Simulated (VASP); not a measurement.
# SnTe3 (Fm-3m) in VASP: elastic constants with PBE

Aim: the elastic constants of SnTe3 with PBE.

Everything below comes from runs of VASP 6.6.1. Logs are shortened: lines on timing, memory, paths and dates and some standing lists are left out, and cuts for length are marked.

## Step 1: The cell of the first run

Symmetry: Fm-3m, No. 225, cubic system. The conventional cell has a = 7.722 Å, b = 7.722 Å, c = 7.722 Å, α = 90.00°, β = 90.00°, γ = 90.00°. Sn (site symmetry m-3m) has 14 Te at 3.34 to 3.86 Å within 4.4 Å. Te (site symmetry -43m) has 4 Sn at 3.34 Å and 10 Te at 3.34 to 3.86 Å within 4.4 Å. Te (site symmetry m-3m) has 8 Te at 3.34 Å and 6 Sn at 3.86 Å within 4.4 Å.

## Step 2: Elastic constants, PBE

The input, INCAR:

```
PREC     = Accurate       # precision mode
ENCUT    = 500            # plane-wave cutoff, eV
EDIFF    = 1E-8           # SCF threshold, eV
ISMEAR   = -1             # smearing method
SIGMA    = 0.05           # smearing width, eV
LREAL    = F              # projectors in reciprocal space
LASPH    = T              # aspherical terms in the spheres
NELM     = 120            # most SCF steps
ALGO     = Normal         # electronic algorithm
ISIF     = 3              # what is computed and relaxed
LWAVE    = F              # write WAVECAR
LCHARG   = T              # write CHGCAR
GGA      = PE             # functional
IBRION   = 6              # ionic algorithm
NFREE    = 2            
POTIM    = 0.015          # step
NSW      = 1              # ionic steps
GGA_COMPAT= F
```

The input, KPOINTS:

```
regular mesh
0
Gamma
  5 5 5
```

The input, POSCAR:

```
SnTe3
1.0
    0.0000000000      3.8612190000      3.8612190000
    3.8612190000      0.0000000000      3.8612190000
    3.8612190000      3.8612190000      0.0000000000
Sn Te
1 3
Direct
    0.0000000000      0.0000000000      0.0000000000
    0.2500000000      0.2500000000      0.2500000000
    0.7500000000      0.7500000000      0.7500000000
    0.5000000000      0.5000000000      0.5000000000
```

Potentials or basis: VASP PAW PBE potentials, release 64 (Sn_d, Te).

The run is started by

```
$ cat potpaw_PBE.64/Sn_d/POTCAR potpaw_PBE.64/Te/POTCAR > POTCAR
$ mpirun -np 1 vasp_std > vasp.out
```

OUTCAR:

```text
PREC = Accurate
   ENCUT = 500
   EDIFF = 1E-8
   ISMEAR = -1
   LREAL = F
   LASPH = T
   NELM = 120
   ISIF = 3
   GGA = PE
   IBRION = 6
   NFREE = 2
   POTIM = 0.015
   NSW = 1

 ion  position               nearest neighbor table
   1  0.000  0.000  0.000-   3 3.34   3 3.34   3 3.34   2 3.34   3 3.34   2 3.34   2 3.34   2 3.34

   2  0.250  0.250  0.250-   1 3.34   1 3.34   1 3.34   1 3.34   4 3.34   4 3.34   4 3.34   4 3.34

   3  0.750  0.750  0.750-   4 3.34   4 3.34   4 3.34   1 3.34   4 3.34   1 3.34   1 3.34   1 3.34

   4  0.500  0.500  0.500-   2 3.34   2 3.34   2 3.34   2 3.34   3 3.34   3 3.34   3 3.34   3 3.34

  LATTYP: Found a face centered cubic cell.
 ALAT       =     7.7224380000

  Lattice vectors:

 A1 = (   0.0000000000,   3.8612190000,   3.8612190000)
 A2 = (   3.8612190000,   0.0000000000,   3.8612190000)
 A3 = (   3.8612190000,   3.8612190000,   0.0000000000)

Analysis of symmetry for initial positions (statically):
=====================================================================
 Subroutine PRICEL returns:
 Original cell was already a primitive cell.

 Routine SETGRP: Setting up the symmetry group for a
 face centered cubic supercell.

 Subroutine GETGRP returns: Found 48 space group operations
 (whereof 48 operations were pure point group operations)
 out of a pool of 48 trial point group operations.

The static configuration has the point symmetry O_h .

Analysis of symmetry for dynamics (positions and initial velocities):
=====================================================================
 Subroutine PRICEL returns:
 Original cell was already a primitive cell.

 Routine SETGRP: Setting up the symmetry group for a
 face centered cubic supercell.

 Subroutine GETGRP returns: Found 48 space group operations
 (whereof 48 operations were pure point group operations)
 out of a pool of 48 trial point group operations.

The dynamic configuration has the point symmetry O_h .

 Subroutine INISYM returns: Found 48 space group operations
 (whereof 48 operations are pure point group operations),
[... 750 lines left out ...]
  ext. energy  EPLUGINS =         0.00000000
  ---------------------------------------------------
  free energy    TOTEN  =       -12.54341218 eV

  energy without entropy =      -12.49920241  energy(sigma->0) =      -12.52130729

 E-fermi :   7.5299     XC(G=0): -10.0309

 val. band max:        7.5062346774   @ k =   0.0000  -0.4000   0.4000
 cond. band min:       7.5413164366   @ k =   0.0000  -0.4000   0.4000
 fundamental gap:      0.0350817592
 Fermi energy:         7.5299056581

 k-point     1 :       0.0000    0.0000    0.0000
  band No.  band energies     occupation
      1     -13.9401      2.00000
      2     -13.9401      2.00000
      3     -13.9401      2.00000
      4     -13.9372      2.00000
      5     -13.9371      2.00000
      6      -5.7340      2.00000
[... 434 lines left out ...]
  FREE ENERGIE OF THE ION-ELECTRON SYSTEM (eV)
  ---------------------------------------------------
  free  energy   TOTEN  =       -12.5434121831 eV

  energy  without entropy=      -12.4992024058  energy(sigma->0) =      -12.52130729

 INTERNAL STRAIN TENSORS FROM STRAINED CELLS
 ============================================

 INTERNAL STRAIN TENSOR FOR ION    1 for displacements in x,y,z  (eV/Angst):
          X           Y           Z          XY          YZ          ZX
  --------------------------------------------------------------------------------
  x    -0.00000    -0.00000     0.00000    -0.00000     0.00000     0.00000
  y     0.00000    -0.00000     0.00000     0.00000     0.00000    -0.00000
  z     0.00000     0.00000     0.00000     0.00000     0.00000     0.00000

 INTERNAL STRAIN TENSORS FROM DISPLACED ATOMS
 ============================================

 INTERNAL STRAIN TENSOR FOR ION    1 for displacements in x,y,z  (eV/Angst):
          X           Y           Z          XY          YZ          ZX
  --------------------------------------------------------------------------------
  x     0.00000     0.00000     0.00000     0.00000     0.00000     0.00000
  y     0.00000     0.00000     0.00000     0.00000     0.00000     0.00000
  z     0.00000     0.00000     0.00000     0.00000     0.00000     0.00000

 INTERNAL STRAIN TENSOR FOR ION    4 for displacements in x,y,z  (eV/Angst):
          X           Y           Z          XY          YZ          ZX
  --------------------------------------------------------------------------------
  x     0.00000     0.00000     0.00000     0.00000     0.00000     0.00000
  y     0.00000     0.00000     0.00000     0.00000     0.00000     0.00000
  z     0.00000     0.00000     0.00000     0.00000     0.00000     0.00000

 Eigenvectors and eigenvalues of the dynamical matrix
 ----------------------------------------------------

   1 f  =    1.606563 THz    10.094333 2PiTHz   53.589172 cm-1     6.644208 meV
             X         Y         Z           dx          dy          dz
      0.000000  0.000000  0.000000     0.000000    0.000000   -0.857000
      1.930610  1.930610  1.930610    -0.000000    0.000000    0.193112
      5.791829  5.791829  5.791829    -0.000000    0.000000    0.193112
      3.861219  3.861219  3.861219    -0.000000    0.000000    0.436997
[... 71 lines left out ...]
  12 f/i=    2.137229 THz    13.428604 2PiTHz   71.290277 cm-1     8.838864 meV
             X         Y         Z           dx          dy          dz
      0.000000  0.000000  0.000000    -0.000000    0.000000   -0.000000
      1.930610  1.930610  1.930610    -0.102134   -0.699687    0.002644
      5.791829  5.791829  5.791829     0.102134    0.699687   -0.002644
      3.861219  3.861219  3.861219    -0.000000   -0.000000    0.000000

--------------------------------------------------------------------------------------------------------

 ELASTIC MODULI CONTR FROM IONIC RELAXATION (kBar)
 Direction    XX          YY          ZZ          XY          YZ          ZX
 --------------------------------------------------------------------------------
 XX          -0.0000      0.0000     -0.0000      0.0000     -0.0000      0.0000
 YY           0.0000     -0.0000     -0.0000      0.0000     -0.0000     -0.0000
 ZZ          -0.0000      0.0000     -0.0000      0.0000     -0.0000      0.0000
 XY          -0.0000      0.0000      0.0000      0.0000      0.0000      0.0000
 YZ          -0.0000     -0.0000     -0.0000     -0.0000     -0.0000      0.0000
 ZX           0.0000     -0.0000      0.0000     -0.0000     -0.0000     -0.0000
 --------------------------------------------------------------------------------

 TOTAL ELASTIC MODULI (kBar)
 Direction    XX          YY          ZZ          XY          YZ          ZX
 --------------------------------------------------------------------------------
 XX         555.4441    423.3927    423.3927      0.0000      0.0000      0.0000
 YY         423.3927    555.4441    423.3927     -0.0000     -0.0000     -0.0000
 ZZ         423.3927    423.3927    555.4441      0.0000     -0.0000     -0.0000
 XY           0.0000     -0.0000      0.0000   -331.4537      0.0000      0.0000
 YZ           0.0000     -0.0000     -0.0000     -0.0000   -331.4537      0.0000
 ZX           0.0000     -0.0000     -0.0000     -0.0000     -0.0000   -331.4537
 --------------------------------------------------------------------------------
```

OSZICAR:

```text
N       E                     dE             d eps       ncg     rms          rms(c)
DAV:   1     0.234770154965E+03    0.23477E+03   -0.13491E+04   400   0.159E+03
DAV:   2     0.141337923267E+02   -0.22064E+03   -0.21370E+03   424   0.367E+02
DAV:   3    -0.112418385560E+02   -0.25376E+02   -0.23034E+02   480   0.113E+02
[... 243 lines left out ...]
DAV:   2    -0.125433942654E+02   -0.10830E-02   -0.11776E-02   780   0.479E-01    0.483E-02
DAV:   3    -0.125434108028E+02   -0.16537E-04   -0.22875E-04   928   0.954E-02    0.315E-02
DAV:   4    -0.125434118475E+02   -0.10448E-05   -0.13464E-05   820   0.202E-02    0.739E-03
DAV:   5    -0.125434121750E+02   -0.32746E-06   -0.12779E-06   848   0.628E-03    0.443E-03
DAV:   6    -0.125434121831E+02   -0.81700E-08   -0.89764E-08   856   0.189E-03
  19 F= -.12543412E+02 E0= -.12521307E+02  d E =-.442098E-01
```

stdout:

```text
POSCAR found type information on POSCAR SnTe
 POSCAR found :  2 types and       4 ions
 scaLAPACK will be used
 LDA part: xc-table for (Slater+PW92), standard interpolation
 POSCAR, INCAR and KPOINTS ok, starting setup
 FFT: planning ... GRIDC
 FFT: planning ... GRID_SOFT
 FFT: planning ... GRID
 WAVECAR not read
 entering main loop
 Found     3 degrees of freedom:
 Adding 6 more for cell shape distortion
 Finite differences POTIM= 0.01500 DOF=   9
 bond charge predicted
 Finite differences progress:
 bond charge predicted
 Finite differences progress:
 bond charge predicted
 Finite differences progress:
 bond charge predicted
 Finite differences progress:
 bond charge predicted
 Finite differences progress:
 bond charge predicted
 Finite differences progress:
 bond charge predicted
 Finite differences progress:
 bond charge predicted
 Finite differences progress:
 bond charge predicted
 Finite differences progress:
 bond charge predicted
 Finite differences progress:
 bond charge predicted
 Finite differences progress:
 bond charge predicted
 Finite differences progress:
 bond charge predicted
 Finite differences progress:
 bond charge predicted
 Finite differences progress:
 bond charge predicted
 Finite differences progress:
 bond charge predicted
 Finite differences progress:
 bond charge predicted
 Finite differences progress:
 bond charge predicted
 Finite differences progress:
```

It took 17 min on 1 thread of Intel Xeon 8259CL, shared host; peak memory 0.34 GiB.

What came out:

- Elastic constants C11, C12, C44: 56, 42, -33 GPa
- Voigt bulk modulus: 47 GPa
- Highest phonon frequency at Γ, LO-TO splitting left out: 54 cm⁻¹
- Most unstable mode: 71i cm⁻¹

Phonon frequencies in cm⁻¹ (negative: imaginary):
| q point | frequencies |
| --- | --- |
| (0.000, 0.000, 0.000) | -71 -71 -71 -67 -67 -67 0 0 0 54 54 54 |

Elastic tensor in Voigt notation (GPa, in the Cartesian axes of the cell as first typed):
```
 56  42  42   0   0   0
 42  56  42   0   0   0
 42  42  56   0   0   0
  0   0   0 -33   0   0
  0   0   0   0 -33   0
  0   0   0   0   0 -33
```

Clamped-ion elastic tensor (GPa):
```
 56  42  42   0   0   0
 42  56  42   0   0   0
 42  42  56   0   0   0
  0   0   0 -33   0   0
  0   0   0   0 -33   0
  0   0   0   0   0 -33
```

Caveat: some modes are imaginary; this odd mesh misses L, so gap, dielectric constants and Born charges aren't listed; the elastic tensor has a negative eigenvalue, so either the cell is unstable as it stands or the mesh is too thin; spin-orbit coupling is left out, which moves the levels of the heavy elements.
